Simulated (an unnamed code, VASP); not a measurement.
## SnS2 in VASP and in the unnamed code

File INCAR:

```
PREC = Accurate ; ENCUT = 500
EDIFF = 1E-6 ; ISMEAR = -1
SIGMA = 0.01 ; LREAL = F
LASPH = T ; NELM = 120
ALGO = Normal ; ISIF = 2
LWAVE = F ; LCHARG = F
GGA = PE ; NBANDS = 20
GGA_COMPAT = F
```

File KPOINTS:

```
regular mesh
0
Gamma
  10 10 6
```

File POSCAR:

```
SnS2
1.0
    3.4903513316      0.0000000000      0.0000000000
   -1.7451756658      3.0227329213      0.0000000000
    0.0000000000      0.0000000000      5.4940000000
Sn S
1 2
Direct
    0.0000000000      0.0000000000      0.0000000000
    0.6666666667      0.3333333333      0.2639000000
    0.3333333333      0.6666666667      0.7361000000
```

Input for the unnamed code:

```yaml
crystal:
  lattice:
    - [3.4903513316, 0.0, 0.0]
    - [-1.7451756658, 3.0227329213, 0.0]
    - [0.0, 0.0, 5.494]
  atoms:
    - { symbol: Sn, position: [0.0, 0.0, 0.0] }
    - { symbol: S, position: [0.6666666667, 0.3333333333, 0.2639] }
    - { symbol: S, position: [0.3333333333, 0.6666666667, 0.7361] }
kpoints:
  mp_grid: { grid: [10, 10, 6] }
  band_path:
    path:
      - [0.0, 0.0, 0.0]
      - [0.5, 0.0, 0.0]
      - [0.3333333333, 0.3333333333, 0.0]
      - [0.0, 0.0, 0.0]
      - [0.0, 0.0, 0.5]
      - [0.5, 0.0, 0.5]
      - [0.3333333333, 0.3333333333, 0.5]
      - [0.0, 0.0, 0.5]
      - [0.5, 0.0, 0.5]
    npoints: 5
scf:
  occupations: { method: fermi_dirac, width: 0.01 }
hamiltonian:
  xc: pbe
  pseudopotentials: { kind: all_electron, lapw: { basis_error: 0.001 } }
output:
  forces: true
  stress: true
  eigenvalues: true
```

Change from the starting cell: equal xx and yy strain of -3 %.

Alike in both runs: task single point; functional PBE; k mesh 10 × 10 × 6; occupations fermi-dirac, width 0.01 eV; no spin polarisation.

```csv
,VASP,unnamed code
version,VASP 6.6.1,unnamed code
potentials or method,"VASP PAW PBE potentials, release 64 (Sn_d, S), cutoff 500 eV","all-electron LAPW, scalar-relativistic"
```

The unnamed code gave:

| Quantity | Value |
| --- | --- |
| gap on the k mesh at the Fermi level (eV) | 1.37 |
| pressure (GPa) | 17.4 |
| traceless stress, the component that is largest in VASP (GPa) | -1.83 |
| rms of the force components (eV/Å) | 0.466 |

Question: Which values does VASP return?

Answer: gap on the k mesh at the Fermi level (eV): 1.38; pressure (GPa): 17.2; traceless stress, the component that is largest in VASP (GPa): -1.80; rms of the force components (eV/Å): 0.461.

Atom by atom the forces differ by 0.004 eV/Å (rms over components). The unnamed code ran all-electron here, and VASP with PAW potentials.

Cost of the runs:

|  | VASP | unnamed code |
| --- | --- | --- |
| wall time | not given | 20 s |
| run on | 1 core | 1 thread |
| processor | Intel Xeon Platinum 8488C (Sapphire Rapids) | Intel Xeon 6975P-C (Granite Rapids) |
| launch command | `mpirun -np 1 vasp_std > vasp.out` | `dft run input.yaml --threads 1 --pin off --max-ram 4096MiB --backend cpu --events-out ev --progress --plain --runs-dir out` |

Each run was timed once on a shared host, so it is rough. A time includes anything else that the run computed. The unnamed code was a development build.
